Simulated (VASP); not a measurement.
# NaF (Fm-3m) in VASP: notebook

NaF is run at these levels: PBEsol; tasks: relaxation of cell and atoms, single point.

All numbers are computed with VASP 6.6.1; they aren't measurements. Logs are shortened: lines on timing, memory, paths and dates and some standing lists are left out, and cuts for length are marked.

### Step 1. The cell of the first run

The structure is cubic, space group Fm-3m (No. 225). The conventional cell has a = 4.501 Å, b = 4.501 Å, c = 4.501 Å, α = 90.00°, β = 90.00°, γ = 90.00°. Na (site symmetry m-3m) has 6 F at 2.25 Å within 3.0 Å. F (site symmetry m-3m) has 6 Na at 2.25 Å within 3.0 Å.

### Step 2. Relaxation of cell and atoms, PBEsol, target pressure 15 GPa, at which the enthalpy is minimised

Input file INCAR:

```
PREC = Accurate
ENCUT = 600
EDIFF = 1E-7
ISMEAR = 0
SIGMA = 0.01
LREAL = F
LASPH = T
NELM = 120
ALGO = Normal
ISIF = 3
LWAVE = F
LCHARG = F
GGA = PS
IBRION = 2
NSW = 80
EDIFFG = -0.001
PSTRESS = 150.0
GGA_COMPAT = F
NELMIN = 4
```

Input file KPOINTS:

```
regular mesh
0
Gamma
  10 10 10
```

Input file POSCAR:

```
NaF
1.0
    0.0000000000      2.2502656409      2.2502656409
    2.2502656409      0.0000000000      2.2502656409
    2.2502656409      2.2502656409      0.0000000000
Na F
1 1
Direct
    0.0000000000      0.0000000000      0.0000000000
    0.5000000000      0.5000000000      0.5000000000
```

Potentials or basis: VASP PAW PBE potentials, release 64 (Na_pv, F).

The run is started by

```
$ cat potpaw_PBE.64/Na_pv/POTCAR potpaw_PBE.64/F/POTCAR > POTCAR
$ mpirun -np 1 vasp_std > vasp.out
```

OUTCAR:

```text
PREC = Accurate
   ENCUT = 600
   EDIFF = 1E-7
   ISMEAR = 0
   LREAL = F
   LASPH = T
   NELM = 120
   ISIF = 3
   GGA = PS
   IBRION = 2
   NSW = 80
   EDIFFG = -0.001
   PSTRESS = 150.0
   NELMIN = 4

 ion  position               nearest neighbor table
   1  0.000  0.000  0.000-   2 2.25   2 2.25   2 2.25   2 2.25   2 2.25   2 2.25
   2  0.500  0.500  0.500-   1 2.25   1 2.25   1 2.25   1 2.25   1 2.25   1 2.25

  LATTYP: Found a face centered cubic cell.
 ALAT       =     4.5005312818

  Lattice vectors:

 A1 = (   0.0000000000,   2.2502656409,   2.2502656409)
 A2 = (   2.2502656409,   0.0000000000,   2.2502656409)
 A3 = (   2.2502656409,   2.2502656409,   0.0000000000)

Analysis of symmetry for initial positions (statically):
=====================================================================
 Subroutine PRICEL returns:
 Original cell was already a primitive cell.

 Routine SETGRP: Setting up the symmetry group for a
 face centered cubic supercell.

 Subroutine GETGRP returns: Found 48 space group operations
 (whereof 48 operations were pure point group operations)
 out of a pool of 48 trial point group operations.

The static configuration has the point symmetry O_h .

Analysis of symmetry for dynamics (positions and initial velocities):
=====================================================================
 Subroutine PRICEL returns:
 Original cell was already a primitive cell.

 Routine SETGRP: Setting up the symmetry group for a
 face centered cubic supercell.

 Subroutine GETGRP returns: Found 48 space group operations
 (whereof 48 operations were pure point group operations)
 out of a pool of 48 trial point group operations.

The dynamic configuration has the point symmetry O_h .

 Subroutine INISYM returns: Found 48 space group operations
 (whereof 48 operations are pure point group operations),
 and found     1 'primitive' translations

----------------------------------------------------------------------------------------

                                     Primitive cell

  volume of cell :      22.7893

  direct lattice vectors                    reciprocal lattice vectors
     0.000000000  2.250265641  2.250265641    -0.222195989  0.222195989  0.222195989
     2.250265641  0.000000000  2.250265641     0.222195989 -0.222195989  0.222195989
     2.250265641  2.250265641  0.000000000     0.222195989  0.222195989 -0.222195989

[... 67 lines left out ...]
   total plane-waves  NPLWV =  21952
   dimension x,y,z NGX =    28 NGY =   28 NGZ =   28
   dimension x,y,z NGXF=    56 NGYF=   56 NGZF=   56
   ions per type =               1   1
   NGX,Y,Z   is equivalent  to a cutoff of  14.63, 14.63, 14.63 a.u.
   NGXF,Y,Z  is equivalent  to a cutoff of  29.25, 29.25, 29.25 a.u.
 SYSTEM =  unknown system
   PREC   = accura    normal or accurate (medium, high low for compatibility)
   ISTART =      0    job   : 0-new  1-cont  2-samecut
   ICHARG =      2    charge: 1-file 2-atom 10-const
   ISPIN  =      1    spin polarized calculation?
   LNONCOLLINEAR =      F non collinear calculations
   LSORBIT =      F    spin-orbit coupling
   LASPH  =      T    aspherical Exc in radial PAW
   ENCUT  =  600.0 eV  44.10 Ry    6.64 a.u.   6.36  6.36  6.36*2*pi/ulx,y,z
   NELM   =    120;   NELMIN=  4; NELMDL= -5     # of ELM steps
   EDIFF  = 0.1E-06   stopping-criterion for ELM
   LREAL  =      F    real-space projection
   EDIFFG = -.1E-02   stopping-criterion for IOM
   NSW    =     80    number of steps for IOM
   IBRION =      2    ionic relax: 0-MD 1-quasi-New 2-CG
   NFREE  =      1    steps in history (QN), initial steepest desc. (CG)
   ISIF   =      3    stress and relaxation
   ISYM   =      2    0-nonsym 1-usesym 2-fastsym
   POTIM  = 0.5000    time-step for ionic-motion
   TEBEG  =    0.0;   TEEND  =   0.0 temperature during run
   PSTRESS=  150.0 pullay stress
   NELECT =      14.0000    total number of electrons
   NUPDOWN=      -1.0000    fix difference up-down
   EMIN   =  10.00;   EMAX   =-10.00  energy-range for DOS
   EFERMI =   0.00;   METHOD = LEGACY
   ISMEAR =     0;   SIGMA  =   0.01  broadening in eV -4-tet -1-fermi 0-gaus
   EFERMI_NEDOS =   21; number of points for ismear=-14 and -15
   IALGO  =     38    algorithm
   IMIX   =      4    mixing-type and parameters
     AMIX     =   0.40;   BMIX     =  1.00
     AMIX_MAG =   1.60;   BMIX_MAG =  1.00
  volume/ion in A,a.u.               =      11.39        76.89
  Fermi-wavevector in a.u.,A,eV,Ry     =   1.391683  2.629900 26.351521  1.936782
  Thomas-Fermi vector in A             =   2.515499
   LORBIT       =      0    0 simple, 1 ext, 2 COOP (PROOUT), +10 PAW based schemes
   GGA     = PS    functional components
   LHFCALC =     F    Hartree Fock is set to
   AEXX    =    0.0000 exact exchange contribution
   IVDW    =     0    specifies the selected vdW correction
   LEPSILON=     F    determine dielectric tensor
   LRPA    =     F    only Hartree local field effects (RPA)
 conjugate gradient relaxation of ions
 non-spin polarized calculation
 Gauss-broadening in eV      SIGMA  =   0.01
  energy-cutoff  :      600.00
  volume of cell :       22.79
 maximum number of plane-waves:       778
 NGX is ok and might be reduce to    28

--------------------------------------- Ionic step        1  -------------------------------------------

 number of electron      13.9999999 magnetization

 Free energy of the ion-electron system (eV)
  ---------------------------------------------------
  ext. energy  EPLUGINS =         0.00000000
  ---------------------------------------------------
  free energy    TOTEN  =        -8.73781946 eV

  energy without entropy =       -8.73781946  energy(sigma->0) =       -8.73781946

 E-fermi :  -1.6426     XC(G=0):  -9.7805

 val. band max:       -1.7766189277   @ k =   0.0000   0.0000   0.0000
 cond. band min:       4.8669375348   @ k =   0.0000   0.0000   0.0000
 fundamental gap:      6.6435564624
 Fermi energy:        -1.6426224116

 k-point     1 :       0.0000    0.0000    0.0000
  band No.  band energies     occupation
      1     -20.9964      2.00000
      2     -20.2941      2.00000
      3     -20.2941      2.00000
      4     -20.2941      2.00000
      5      -1.7766      2.00000
      6      -1.7766      2.00000
      7      -1.7766      2.00000
      8       4.8669      0.00000
      9      17.6807      0.00000
     10      17.6807      0.00000
     11      17.6807      0.00000
[... 397 lines left out ...]
--------------------------------------- Ionic step        3  -------------------------------------------

 number of electron      13.9999996 magnetization

 Free energy of the ion-electron system (eV)
  ---------------------------------------------------
  ext. energy  EPLUGINS =         0.00000000
  ---------------------------------------------------
  free energy    TOTEN  =        -8.59704360 eV

  energy without entropy =       -8.59704360  energy(sigma->0) =       -8.59704360

 E-fermi :  -1.1465     XC(G=0): -10.3645

 val. band max:       -1.1870953987   @ k =   0.0000   0.0000   0.0000
 cond. band min:       6.1469614436   @ k =   0.0000   0.0000   0.0000
 fundamental gap:      7.3340568423
 Fermi energy:        -1.1464513028

 k-point     1 :       0.0000    0.0000    0.0000
  band No.  band energies     occupation
      1     -20.6474      2.00000
      2     -19.4231      2.00000
      3     -19.4231      2.00000
      4     -19.4231      2.00000
      5      -1.1871      2.00000
      6      -1.1871      2.00000
      7      -1.1871      2.00000
      8       6.1470      0.00000
      9      19.0375      0.00000
     10      19.0375      0.00000
     11      19.0375      0.00000
[... 355 lines left out ...]
  energy  without entropy=       -8.5970435993  energy(sigma->0) =       -8.59704360

  enthalpy is  TOTEN    =        -6.6858900762 eV   P V=        1.9111535231

 reached required accuracy - stopping structural energy minimisation
```

CONTCAR:

```text
NaF
   1.00000000000000
     0.0000000000000000    2.1691768839367493    2.1691768839367493
     2.1691768839367493    0.0000000000000000    2.1691768839367493
     2.1691768839367493    2.1691768839367493    0.0000000000000000
  Na              F
     1     1
Direct
     0.0000000000000000    0.0000000000000000    0.0000000000000000
     0.5000000000000000    0.5000000000000000    0.5000000000000000

  0.00000000E+00  0.00000000E+00  0.00000000E+00
  0.00000000E+00  0.00000000E+00  0.00000000E+00
```

It took 77 s on 1 thread of Intel Xeon 8481C, shared host; peak memory 0.16 GiB.

Results:

```yaml
Free_energy: -8.5970 eV
Relaxed_volume: 10.21 Å³/atom
Relaxed_cell: a = 3.068 Å, b = 3.068 Å, c = 3.068 Å, α = 60.00°, β = 60.00°, γ = 60.00°
Space_group_after_relaxing_to_0.1_Å: Fm-3m (No. 225)
Energy_change_on_relaxing_the_run_minimises_the_enthalpy: +70.4 meV/atom
Ionic_steps: 3
Pressure_after_relaxing: 15.0 GPa
Band_gap_on_the_k_mesh: 7.33 eV
```

The path:
```
step  energy change (eV)  largest force (eV/Å)  pressure (GPa)  volume (Å³)
   1              0.0000                0.0000            4.98        22.79
   2              0.1311                0.0000           14.40        20.52
   3              0.1408                0.0000           14.99        20.41
```

Final structure:
```yaml
crystal:
  lattice:
    - [0.00000, 2.16918, 2.16918]
    - [2.16918, 0.00000, 2.16918]
    - [2.16918, 2.16918, 0.00000]
  atoms:
    - { symbol: Na, position: [0.00000, 0.00000, 0.00000] }
    - { symbol: F, position: [0.50000, 0.50000, 0.50000] }
```

Caveat: the cell is relaxed towards a set pressure, so the run minimises the enthalpy, not the energy; the PAW data sets were made with another functional, which shifts forces and pressure a little.

### Step 3. Single point, PBEsol

Input file INCAR:

```
PREC     = Accurate       # precision mode
ENCUT    = 600            # plane-wave cutoff, eV
EDIFF    = 1E-6           # SCF threshold, eV
ISMEAR   = 0              # smearing method
SIGMA    = 0.01           # smearing width, eV
LREAL    = F              # projectors in reciprocal space
LASPH    = T              # aspherical terms in the spheres
NELM     = 120            # most SCF steps
ALGO     = Normal         # electronic algorithm
ISIF     = 2              # what is computed and relaxed
LWAVE    = F              # write WAVECAR
LCHARG   = T              # write CHGCAR
GGA      = PS             # functional
LELF     = T              # ELF
LVHAR    = T            
NBANDS   = 14             # bands
GGA_COMPAT= F
```

Input file KPOINTS:

```
regular mesh
0
Gamma
  8 8 8
```

POSCAR is that of step 2.

Potentials or basis: VASP PAW PBE potentials, release 64 (Na_pv, F).

The run is started by

```
$ cat potpaw_PBE.64/Na_pv/POTCAR potpaw_PBE.64/F/POTCAR > POTCAR
$ mpirun -np 1 vasp_std > vasp.out
```

Wall time 12 s (1 thread of Intel Xeon 8481C, shared host); peak memory 0.15 GiB.

It converged, with:

* Free energy: -8.7378 eV
* Pressure: 4.9 GPa
* Band gap on the k mesh: 6.64 eV

Levels at points of the mesh, in eV from the valence-band top:
| k point | band 4 | band 5 | band 6 | band 7 | band 8 | band 9 | band 10 | band 11 |
| --- | --- | --- | --- | --- | --- | --- | --- | --- |
| (0.00, 0.00, 0.00) | -18.52 | 0.00 | 0.00 | 0.00 | 6.64 | 19.46 | 19.46 | 19.46 |
| (0.50, 0.00, 0.00) | -17.76 | -1.82 | -0.31 | -0.31 | 11.14 | 13.08 | 20.93 | 20.93 |
| (0.50, 0.50, 0.00) | -18.59 | -1.44 | -0.45 | -0.45 | 13.37 | 13.71 | 14.41 | 20.80 |

Caveat: the cell stands under pressure; the PAW data sets were made with another functional, which shifts forces and pressure a little.
